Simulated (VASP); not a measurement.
# Rb3HCl3 in VASP: single point with PBEsol

Aim: the single point of Rb3HCl3 with PBEsol.

Program: VASP 6.6.1. These are calculated values, not measurements. Logs are shortened: lines on timing, memory, paths and dates and some standing lists are left out, and cuts for length are marked.

**1. The cell of the first run**

The cell holds a slab with vacuum, 7 atoms: a = 4.630 Å, b = 4.630 Å, c = 25.548 Å, α = 90.00°, β = 90.00°, γ = 90.00°.

**2. Single point, PBEsol, collinear spin**

INCAR reads:

```
SYSTEM = Rb3HCl3
ALGO = Normal ; DIPOL = 0.5 0.5 0.491
EDIFF = 1E-6 ; ENCUT = 400
GGA = PS ; GGA_COMPAT = .FALSE.
IDIPOL = 3 ; ISIF = 2
ISMEAR = 0 ; ISPIN = 2
LASPH = .TRUE. ; LCHARG = .FALSE.
LDIPOL = .TRUE. ; LORBIT = 11
LREAL = .FALSE. ; LWAVE = .FALSE.
MAGMOM = 0 0 0 0 0 0 1 ; NBANDS = 38
NELM = 200 ; NELMDL = -8
PREC = Accurate ; SIGMA = 0.05
```

KPOINTS reads:

```
k-points
0
G
  6 6 1
  0 0 0
```

POSCAR reads:

```
Rb3HCl3
1.0
    4.6301352032      0.0000000000      0.0000000000
    0.0000000000      4.6301352032      0.0000000000
    0.0000000000      0.0000000000     25.5480000000
Rb Cl H
3 3 1
Direct
    0.5000000000      0.5000000000      0.3327070612
    0.0000000000      0.0000000000      0.4587192625
    0.5000000000      0.5000000000      0.5907450414
    0.0000000000      0.0000000000      0.3327070612
    0.5000000000      0.5000000000      0.4606298427
    0.0000000000      0.0000000000      0.5842372362
    0.0000000000      0.0000000000      0.6738619111
```

Potentials or basis: VASP PAW PBE potentials, release 64 (Rb_sv, Cl, H).

Started as:

```bash
cat potpaw_PBE.64/Rb_sv/POTCAR potpaw_PBE.64/Cl/POTCAR potpaw_PBE.64/H/POTCAR > POTCAR
mpirun -np 1 vasp_std > vasp.out
```

OUTCAR:

```text
SYSTEM = Rb3HCl3
   EDIFF = 1E-6
   ENCUT = 400
   GGA = PS
   ISIF = 2
   ISMEAR = 0
   ISPIN = 2
   LASPH = .TRUE.
   LORBIT = 11
   LREAL = .FALSE.
   NELM = 200
   NELMDL = -8
   PREC = Accurate

 ion  position               nearest neighbor table
   1  0.500  0.500  0.333-   5 3.27   4 3.27   4 3.27   4 3.27   4 3.27   2 4.59   2 4.59   2 4.59
                             2 4.59
   2  0.000  0.000  0.459-   6 3.21   4 3.22   5 3.27   5 3.27   5 3.27   5 3.27   1 4.59   1 4.59
                             1 4.59   1 4.59   3 4.70   3 4.70   3 4.70   3 4.70
   3  0.500  0.500  0.591-   6 3.28   6 3.28   6 3.28   6 3.28   5 3.32   2 4.70   2 4.70   2 4.70
                             2 4.70
   4  0.000  0.000  0.333-   2 3.22   1 3.27   1 3.27   1 3.27   1 3.27
   5  0.500  0.500  0.461-   1 3.27   2 3.27   2 3.27   2 3.27   2 3.27   3 3.32
   6  0.000  0.000  0.584-   2 3.21   3 3.28   3 3.28   3 3.28   3 3.28
   7  0.000  0.000  0.674-

  LATTYP: Found a simple tetragonal cell.
 ALAT       =     4.6301352032
 C/A-ratio  =     5.5177654385

  Lattice vectors:

 A1 = (   4.6301352032,   0.0000000000,   0.0000000000)
 A2 = (   0.0000000000,   4.6301352032,   0.0000000000)
 A3 = (   0.0000000000,   0.0000000000,  25.5480000000)

Analysis of symmetry for initial positions (statically):
=====================================================================
 Subroutine PRICEL returns:
 Original cell was already a primitive cell.

 Routine SETGRP: Setting up the symmetry group for a
 simple tetragonal supercell.

 Subroutine GETGRP returns: Found  8 space group operations
 (whereof  8 operations were pure point group operations)
 out of a pool of 16 trial point group operations.

The static configuration has the point symmetry C_4v.

Analysis of symmetry for dynamics (positions and initial velocities):
=====================================================================
 Subroutine PRICEL returns:
 Original cell was already a primitive cell.

 Routine SETGRP: Setting up the symmetry group for a
 simple tetragonal supercell.

 Subroutine GETGRP returns: Found  8 space group operations
 (whereof  8 operations were pure point group operations)
 out of a pool of 16 trial point group operations.

The dynamic configuration has the point symmetry C_4v.

Analysis of structural, dynamic, and magnetic symmetry:
=====================================================================
 Subroutine PRICEL returns:
 Original cell was already a primitive cell.

 Routine SETGRP: Setting up the symmetry group for a
[... 148 lines left out ...]
  ---------------------------------------------------
  free energy    TOTEN  =       -21.37935158 eV

  energy without entropy =      -21.37935158  energy(sigma->0) =      -21.37935158

 E-fermi :  -2.9271     XC(G=0):  -3.3934

 val. band max:       -3.1918262835   @ k =   0.5000   0.5000   0.0000
 cond. band min:      -1.0164552250   @ k =   0.0000   0.0000   0.0000
 fundamental gap:      2.1753710585
 Fermi energy:        -2.9270781731

 spin component 1

 k-point     1 :       0.0000    0.0000    0.0000
  band No.  band energies     occupation
      1     -28.8270      1.00000
      2     -28.8188      1.00000
      3     -28.4110      1.00000
      4     -16.8402      1.00000
      5     -16.6302      1.00000
      6     -16.5280      1.00000
[... 379 lines left out ...]
     35       4.4274      0.00000
     36       4.4313      0.00000
 Fermi energy:        -2.9270781731

 spin component 2

 k-point     1 :       0.0000    0.0000    0.0000
  band No.  band energies     occupation
      1     -28.8271      1.00000
      2     -28.8187      1.00000
      3     -28.4079      1.00000
      4     -16.7089      1.00000
      5     -16.6268      1.00000
      6     -16.5271      1.00000
[... 379 lines left out ...]
     35       4.4760      0.00000
     36       4.5256      0.00000
 [bands above 36 left out]

------------------------ aborting loop because EDIFF is reached ----------------------------------------

 vacuum level on the upper side and lower side of the slab       (xc-potential included)         0.363        -0.542

  FORCE on cell =-STRESS in cart. coord.  units (eV):
  Direction    XX          YY          ZZ          XY          YZ          ZX
  --------------------------------------------------------------------------------------
  -------------------------------------------------------------------------------------
  Total       -0.7092151     -0.7092151     -0.0099919      0.0000000      0.0000000     -0.0000000
  in kB       -2.0746474     -2.0746474     -0.0292291      0.0000000      0.0000000     -0.0000000
  external PRESSURE =      -1.3928413 kB  Pullay stress =       0.0000000 kB

 VOLUME and BASIS-vectors are now :
 -----------------------------------------------------------------------------
  energy-cutoff  :      400.00
  volume of cell :      547.70
      direct lattice vectors                 reciprocal lattice vectors
     4.630135203  0.000000000  0.000000000     0.215976415  0.000000000  0.000000000
     0.000000000  4.630135203  0.000000000     0.000000000  0.215976415  0.000000000
     0.000000000  0.000000000 25.548000000     0.000000000  0.000000000  0.039142007

 POSITION                                       TOTAL-FORCE (eV/Angst)
 -----------------------------------------------------------------------------------
      2.31507      2.31507      8.50000         0.000000     -0.000000      0.044028
      0.00000      0.00000     11.71936         0.000000      0.000000      0.003333
      2.31507      2.31507     15.09235         0.000000      0.000000     -0.007324
      0.00000      0.00000      8.50000        -0.000000      0.000000     -0.057640
      2.31507      2.31507     11.76817         0.000000     -0.000000      0.000656
      0.00000      0.00000     14.92609         0.000000      0.000000      0.016806
      0.00000      0.00000     17.21582         0.000000      0.000000      0.000141
 -----------------------------------------------------------------------------------
    total drift:                                0.000000      0.000000     -0.000442

  FREE ENERGIE OF THE ION-ELECTRON SYSTEM (eV)
  ---------------------------------------------------
  free  energy   TOTEN  =       -21.3793515803 eV

  energy  without entropy=      -21.3793515803  energy(sigma->0) =      -21.37935158

 vacuum level on the upper side and lower side of the slab         2.146         1.232

 total charge

# of ion       s       p       d       tot
------------------------------------------
    1        1.936   5.356   0.022   7.314
    2        1.938   5.356   0.026   7.320
    3        1.936   5.357   0.020   7.312
    4        1.579   3.529   0.000   5.108
    5        1.579   3.532   0.000   5.111
    6        1.585   3.508   0.000   5.093
    7        0.384   0.002   0.000   0.386
--------------------------------------------------
tot         10.937  26.640   0.068  37.645

 magnetization (x)

# of ion       s       p       d       tot
------------------------------------------
    1        0.000   0.000   0.000   0.000
    2        0.001   0.002   0.001   0.003
    3       -0.000   0.000  -0.000  -0.000
    4        0.000   0.000   0.000   0.000
    5        0.000   0.001   0.000   0.001
    6        0.009   0.092   0.000   0.101
    7        0.327   0.000   0.000   0.327
--------------------------------------------------
tot          0.337   0.095   0.001   0.432
```

OSZICAR:

```text
N       E                     dE             d eps       ncg     rms          rms(c)
DAV:   1     0.368963458254E+03    0.36896E+03   -0.15758E+04  1640   0.789E+02
DAV:   2     0.360003051119E+02   -0.33296E+03   -0.31818E+03  2172   0.199E+02
DAV:   3    -0.210165399544E+02   -0.57017E+02   -0.56729E+02  2156   0.777E+01
[... 24 lines left out ...]
DAV:  28    -0.213793190835E+02   -0.49559E-04   -0.15683E-06  1534   0.335E-03    0.865E-04
DAV:  29    -0.213793361477E+02   -0.17064E-04   -0.39319E-07  1290   0.166E-03    0.739E-04
DAV:  30    -0.213793438810E+02   -0.77333E-05   -0.14030E-07  1252   0.833E-04    0.579E-04
DAV:  31    -0.213793487713E+02   -0.48903E-05   -0.78046E-08  1188   0.626E-04    0.268E-04
DAV:  32    -0.213793509408E+02   -0.21695E-05   -0.42409E-08  1232   0.459E-04    0.138E-04
DAV:  33    -0.213793515803E+02   -0.63951E-06   -0.10770E-08  1332   0.241E-04
   1 F= -.21379352E+02 E0= -.21379352E+02  d E =-.268954E-15  mag=     1.0000
```

Run time: 12 min. Hardware: 1 thread of Intel Xeon Platinum 8259CL at 2.50GHz (Skylake/Cascade Lake), shared host; peak memory 0.62 GiB.

What came out:

```yaml
Free_energy: -21.3794 eV
Largest_force: 0.058 eV/Å
Band_gap_on_the_k_mesh: 2.18 eV (least direct gap 2.38 eV)
Net_moment: 1.00 μB per cell
Site_moments: Rb +0.00, -0.00 (each value once); Cl +0.00, +0.10 (each value once); H +0.33 μB
Valence_electrons_inside_the_program's_atomic_spheres: Rb 7.31, 7.32 (each value once); Cl 5.11, 5.09 (each value once); H 0.39
```

Forces in eV/Å, atoms in the order of the input:
```
Rb   0.000  0.000  0.044
Rb   0.000  0.000  0.003
Rb   0.000  0.000 -0.007
Cl   0.000  0.000 -0.058
Cl   0.000  0.000  0.001
Cl   0.000  0.000  0.017
H    0.000  0.000  0.000
```

Caveat: the PAW data sets were made with another functional, which shifts forces and pressure a little.
